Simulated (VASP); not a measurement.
# Al in VASP: single point with r2SCAN+rVV10

Aim: the single point of Al with r2SCAN+rVV10.

All numbers are computed with VASP 6.6.1; they aren't measurements. Logs are shortened: lines on timing, memory, paths and dates and some standing lists are left out, and cuts for length are marked.

## 1. The cell of the first run

The cell holds a slab with vacuum, 4 atoms: a = 2.906 Å, b = 2.906 Å, c = 29.447 Å, α = 90.00°, β = 90.00°, γ = 120.00°.

## 2. Single point, r2SCAN+rVV10

File POSCAR:

```
Al
1.0
    1.4528808022      2.5164633669      0.0000000000
   -2.9057616045      0.0000000000      0.0000000000
    0.0000000000      0.0000000000     29.4472668913
Al
4
Direct
    0.3333333333      0.6666666667      0.5653929362
    0.0000000000      0.0000000000      0.6435684646
    0.6666666667      0.3333333333      0.7206227217
    0.3333333333      0.6666666667      0.7986271870
```

File INCAR.step1:

```
SYSTEM = Al
ALGO = Normal ; DIPOL = 0.5 0.5 0.682
EDIFF = 1E-5 ; ENCUT = 440
GGA = PE ; GGA_COMPAT = .FALSE.
IDIPOL = 3 ; ISMEAR = 1
LASPH = .TRUE. ; LCHARG = .FALSE.
LDIPOL = .TRUE. ; LREAL = .FALSE.
LWAVE = .TRUE. ; NBANDS = 14
NELM = 120 ; NELMDL = -8
PREC = Accurate ; SIGMA = 0.1
```

File INCAR.step2:

```
SYSTEM = Al
ALGO = Normal ; BPARAM = 11.95
CPARAM = 0.0093 ; DIPOL = 0.5 0.5 0.682
EDIFF = 1E-6 ; ENCUT = 440
GGA_COMPAT = .FALSE. ; IDIPOL = 3
ISIF = 2 ; ISMEAR = 1
ISTART = 1 ; IVDW_NL = 2
LASPH = .TRUE. ; LCHARG = .FALSE.
LDIPOL = .TRUE. ; LMIXTAU = .TRUE.
LREAL = .FALSE. ; LUSE_VDW = .TRUE.
LWAVE = .FALSE. ; METAGGA = R2SCAN
NBANDS = 14 ; NELM = 120
PREC = Accurate ; SIGMA = 0.1
```

File KPOINTS:

```
k-points
0
G
  15 15 1
  0 0 0
```

Potentials or basis: VASP PAW PBE potentials, release 64 (Al).

Run with:

```
cat potpaw_PBE.64/Al/POTCAR > POTCAR
cp INCAR.step1 INCAR
mpirun -np 1 vasp_std > vasp.out
cp INCAR.step2 INCAR
mpirun -np 1 vasp_std > vasp.out
```

OUTCAR:

```text
SYSTEM = Al
   BPARAM = 11.95
   EDIFF = 1E-6
   ENCUT = 440
   ISIF = 2
   ISMEAR = 1
   ISTART = 1
   IVDW_NL = 2
   LASPH = .TRUE.
   LREAL = .FALSE.
   METAGGA = R2SCAN
   NELM = 120
   PREC = Accurate

 ion  position               nearest neighbor table
   1  0.333  0.667  0.565-   2 2.85   2 2.85   2 2.85
   2  0.000  0.000  0.644-   3 2.82   3 2.82   3 2.82   1 2.85   1 2.85   1 2.85
   3  0.667  0.333  0.721-   2 2.82   2 2.82   2 2.82   4 2.84   4 2.84   4 2.84
   4  0.333  0.667  0.799-   3 2.84   3 2.84   3 2.84

  LATTYP: Found a hexagonal cell.
 ALAT       =     2.9057616045
 C/A-ratio  =    10.1340959442

  Lattice vectors:

 A1 = (   1.4528808022,   2.5164633669,   0.0000000000)
 A2 = (  -2.9057616045,   0.0000000000,   0.0000000000)
 A3 = (   0.0000000000,   0.0000000000,  29.4472668913)

Analysis of symmetry for initial positions (statically):
=====================================================================
 Subroutine PRICEL returns:
 Original cell was already a primitive cell.

 Routine SETGRP: Setting up the symmetry group for a
 hexagonal supercell.

 Subroutine GETGRP returns: Found  6 space group operations
 (whereof  6 operations were pure point group operations)
 out of a pool of 24 trial point group operations.

The static configuration has the point symmetry C_3v.

Analysis of symmetry for dynamics (positions and initial velocities):
=====================================================================
 Subroutine PRICEL returns:
 Original cell was already a primitive cell.

 Routine SETGRP: Setting up the symmetry group for a
 hexagonal supercell.

 Subroutine GETGRP returns: Found  6 space group operations
 (whereof  6 operations were pure point group operations)
 out of a pool of 24 trial point group operations.

The dynamic configuration has the point symmetry C_3v.

 Subroutine INISYM returns: Found  6 space group operations
 (whereof  6 operations are pure point group operations),
 and found     1 'primitive' translations

----------------------------------------------------------------------------------------

                                     Primitive cell

  volume of cell :     215.3256

  direct lattice vectors                    reciprocal lattice vectors
     1.452880802  2.516463367  0.000000000     0.000000000  0.397383095  0.000000000
    -2.905761604  0.000000000  0.000000000    -0.344143855  0.198691547  0.000000000
     0.000000000  0.000000000 29.447266891     0.000000000  0.000000000  0.033959009

  length of vectors
     2.905761605  2.905761604 29.447266891     0.397383095  0.397383095  0.033959009

  position of ions in fractional coordinates (direct lattice)
     0.333333333  0.666666667  0.565392936
     0.000000000  0.000000000  0.643568465
     0.666666667  0.333333333  0.720622722
     0.333333333  0.666666667  0.798627187

  ion indices of the primitive-cell ions
   primitive index   ion index
                 1           1
                 2           2
                 3           3
                 4           4

----------------------------------------------------------------------------------------

 KPOINTS: k-points

Automatic generation of k-mesh.
 Grid dimensions read from file:
 generate k-points for:   15   15    1

 Generating k-lattice:

  Cartesian coordinates                     Fractional coordinates (reciprocal lattice)
     0.000000000  0.026492206  0.000000000     0.066666667  0.000000000  0.000000000
    -0.022942924  0.013246103  0.000000000     0.000000000  0.066666667  0.000000000
     0.000000000  0.000000000  0.033959009     0.000000000  0.000000000  1.000000000

  Length of vectors
     0.026492206  0.026492206  0.033959009

  Shift w.r.t. Gamma in fractional coordinates (k-lattice)
     0.000000000  0.000000000  0.000000000

 Subroutine IBZKPT returns following result:
 ===========================================

 Found     27 irreducible k-points:

 Following reciprocal coordinates:
            Coordinates               Weight
  0.000000  0.000000  0.000000      1.000000
  0.066667  0.000000  0.000000      6.000000
  0.133333  0.000000  0.000000      6.000000
  0.200000  0.000000  0.000000      6.000000
  0.266667  0.000000  0.000000      6.000000
  0.333333  0.000000  0.000000      6.000000
[... 16 lines left out ...]
  0.333333  0.200000  0.000000     12.000000
  0.400000  0.200000  0.000000      6.000000
 [... further k-points ...]
   k-points           NKPTS =     27   k-points in BZ     NKDIM =     27   number of bands    NBANDS=     14
   number of dos      NEDOS =    301   number of ions     NIONS =      4
   total plane-waves  NPLWV =  84000
   dimension x,y,z NGX =    20 NGY =   20 NGZ =  210
   dimension x,y,z NGXF=    40 NGYF=   40 NGZF=  420
   ions per type =               4
   NGX,Y,Z   is equivalent  to a cutoff of  11.44, 11.44, 11.86 a.u.
   NGXF,Y,Z  is equivalent  to a cutoff of  22.89, 22.89, 23.71 a.u.
 SYSTEM =  Al
   PREC   = accura    normal or accurate (medium, high low for compatibility)
   ISTART =      1    job   : 0-new  1-cont  2-samecut
   ICHARG =      0    charge: 1-file 2-atom 10-const
   ISPIN  =      1    spin polarized calculation?
   LNONCOLLINEAR =      F non collinear calculations
   LSORBIT =      F    spin-orbit coupling
   LASPH  =      T    aspherical Exc in radial PAW
   ENCUT  =  440.0 eV  32.34 Ry    5.69 a.u.   4.97  4.97 50.36*2*pi/ulx,y,z
   NELM   =    120;   NELMIN=  2; NELMDL=  0     # of ELM steps
   EDIFF  = 0.1E-05   stopping-criterion for ELM
   LREAL  =      F    real-space projection
   EDIFFG = 0.1E-04   stopping-criterion for IOM
   NSW    =      0    number of steps for IOM
   IBRION =     -1    ionic relax: 0-MD 1-quasi-New 2-CG
   NFREE  =      0    steps in history (QN), initial steepest desc. (CG)
   ISIF   =      2    stress and relaxation
   ISYM   =      2    0-nonsym 1-usesym 2-fastsym
   POTIM  = 0.5000    time-step for ionic-motion
   TEBEG  =    0.0;   TEEND  =   0.0 temperature during run
   PSTRESS=    0.0 pullay stress
   NELECT =      12.0000    total number of electrons
   NUPDOWN=      -1.0000    fix difference up-down
   EMIN   =  10.00;   EMAX   =-10.00  energy-range for DOS
   EFERMI =   0.00;   METHOD = LEGACY
   ISMEAR =     1;   SIGMA  =   0.10  broadening in eV -4-tet -1-fermi 0-gaus
   EFERMI_NEDOS =   21; number of points for ismear=-14 and -15
   IALGO  =     38    algorithm
   IMIX   =      4    mixing-type and parameters
     AMIX     =   0.40;   BMIX     =  1.00
     AMIX_MAG =   1.60;   BMIX_MAG =  1.00
  volume/ion in A,a.u.               =      53.83       363.27
  Fermi-wavevector in a.u.,A,eV,Ry     =   0.625322  1.181686  5.320246  0.391027
  Thomas-Fermi vector in A             =   1.686186
   LORBIT       =      0    0 simple, 1 ext, 2 COOP (PROOUT), +10 PAW based schemes
   METAGGA = R2SCAN    functional components
   LHFCALC =     F    Hartree Fock is set to
   AEXX    =    0.0000 exact exchange contribution
   IVDW_NL    =     2    kernel type
   BPARAM     =11.9500
   IVDW    =     0    specifies the selected vdW correction
   LEPSILON=     F    determine dielectric tensor
   LRPA    =     F    only Hartree local field effects (RPA)
 non-spin polarized calculation
 Methfessel and Paxton  Order N= 1 SIGMA  =   0.10
  energy-cutoff  :      440.00
  volume of cell :      215.33
 maximum number of plane-waves:      4587
 NGX is ok and might be reduce to    20

 dipolmoment           0.000000      0.000000     -0.000007 electrons x Angstroem

 number of electron      12.0000000 magnetization

 dipolmoment           0.000000      0.000000      0.000117 electrons x Angstroem

 Free energy of the ion-electron system (eV)
  ---------------------------------------------------
  ext. energy  EPLUGINS =         0.00000000
  ---------------------------------------------------
  free energy    TOTEN  =       -25.58661079 eV

  energy without entropy =      -25.58749101  energy(sigma->0) =      -25.58690420

 E-fermi :  -0.3064     XC(G=0):  -3.9575

 val. band max:       -0.3661048351   @ k =   0.3333   0.2000   0.0000
 cond. band min:      -0.2734920248   @ k =   0.2667   0.2000   0.0000
 fundamental gap:      0.0926128103
 Fermi energy:        -0.3064086319

 k-point     1 :       0.0000    0.0000    0.0000
  band No.  band energies     occupation
      1     -11.6779      2.00000
      2     -10.5032      2.00000
      3      -8.7140      2.00000
      4      -6.2042      2.00000
      5      -3.7659      2.00000
      6      -0.5141      2.01238
      7       2.1805      0.00000
      8       3.5141      0.00000
      9       3.8604      0.00000
     10       4.4726      0.00000
     11       4.5962      0.00000
     12       5.8980      0.00000
     13       5.9955      0.00000
     14       7.8073      0.00000

 k-point     2 :       0.0667    0.0000    0.0000
  band No.  band energies     occupation
      1     -11.5676      2.00000
      2     -10.3935      2.00000
      3      -8.6052      2.00000
      4      -6.0957      2.00000
      5      -3.6616      2.00000
      6      -0.4116      2.05947
      7       2.2809      0.00000
      8       3.6178      0.00000
      9       3.9650      0.00000
     10       4.5747      0.00000
     11       4.6995      0.00000
     12       5.9982      0.00000
     13       6.0920      0.00000
     14       7.8786      0.00000
[... 343 lines left out ...]
      1      -6.3698      2.00000
      2      -5.2319      2.00000
      3      -3.5570      2.00000
      4      -3.2207      2.00000
      5      -2.1211      2.00000
      6      -0.9874      2.00000
      7      -0.3661      1.83729
      8       0.0020     -0.00012
      9       1.1095     -0.00000
     10       1.4731     -0.00000
     11       2.3566      0.00000
     12       3.0260      0.00000
     13       4.4527      0.00000
     14       4.8141      0.00000

 k-point    24 :       0.4000    0.2000    0.0000
  band No.  band energies     occupation
      1      -4.9352      2.00000
      2      -4.8527      2.00000
      3      -3.8257      2.00000
      4      -3.7437      2.00000
      5      -2.3091      2.00000
      6      -1.6382      2.00000
      7      -0.3986      2.02998
      8       0.1110     -0.00000
      9       0.9350     -0.00000
     10       1.4342     -0.00000
     11       2.6327      0.00000
     12       2.8940      0.00000
     13       3.0817      0.00000
     14       5.1676      0.00000

 [... further k-points ...]

------------------------ aborting loop because EDIFF is reached ----------------------------------------

 vacuum level on the upper side and lower side of the slab       (xc-potential included)         0.026         0.019

  FORCE on cell =-STRESS in cart. coord.  units (eV):
  Direction    XX          YY          ZZ          XY          YZ          ZX
  --------------------------------------------------------------------------------------
  -------------------------------------------------------------------------------------
  Total       -3.4009065     -3.4009065     -1.0481230      0.0000000     -0.0000000      0.0000000
  in kB      -25.3051949    -25.3051949     -7.7987903      0.0000000     -0.0000000      0.0000000
  external PRESSURE =     -19.4697267 kB  Pullay stress =       0.0000000 kB

 VOLUME and BASIS-vectors are now :
 -----------------------------------------------------------------------------
  energy-cutoff  :      440.00
  volume of cell :      215.33
      direct lattice vectors                 reciprocal lattice vectors
     1.452880802  2.516463367  0.000000000     0.000000000  0.397383095  0.000000000
    -2.905761604  0.000000000  0.000000000    -0.344143855  0.198691547  0.000000000
     0.000000000  0.000000000 29.447266891     0.000000000  0.000000000  0.033959009

 POSITION                                       TOTAL-FORCE (eV/Angst)
 -----------------------------------------------------------------------------------
     -1.45288      0.83882     16.64928         0.000000      0.000000      0.135506
      0.00000      0.00000     18.95133        -0.000000     -0.000000      0.061546
      0.00000      1.67764     21.22037        -0.000000     -0.000000     -0.076017
     -1.45288      0.83882     23.51739        -0.000000     -0.000000     -0.121036
 -----------------------------------------------------------------------------------
    total drift:                                0.000005      0.000002     -0.000211

  FREE ENERGIE OF THE ION-ELECTRON SYSTEM (eV)
  ---------------------------------------------------
  free  energy   TOTEN  =       -25.5866107925 eV

  energy  without entropy=      -25.5874910134  energy(sigma->0) =      -25.58690420

 vacuum level on the upper side and lower side of the slab         3.813         3.801
```

It took 12 min on 1 thread of Intel Xeon 8481C, shared host; peak memory 0.62 GiB.

Results:

- Free energy: -25.5866 eV
- Largest force: 0.136 eV/Å
- Band gap on the k mesh: zero (bands 6 and 7 overlap by 2.03 eV)

Forces on the atoms (eV/Å):
```
Al   0.000  0.000  0.136
Al   0.000  0.000  0.062
Al   0.000  0.000 -0.076
Al   0.000  0.000 -0.121
```

Levels at points of the mesh, in eV from the Fermi level:
```tsv
k point	band 2	band 3	band 4	band 5	band 6	band 7	band 8	band 9	band 10	band 11
(0.00, 0.00, 0.00)	-10.20	-8.41	-5.90	-3.46	-0.21	2.49	3.82	4.17	4.78	4.90
```

Caveat: the PAW data sets were made with another functional, which shifts forces and pressure a little.

The gap in the log of VASP goes by the Fermi energy; the results here count the filled bands.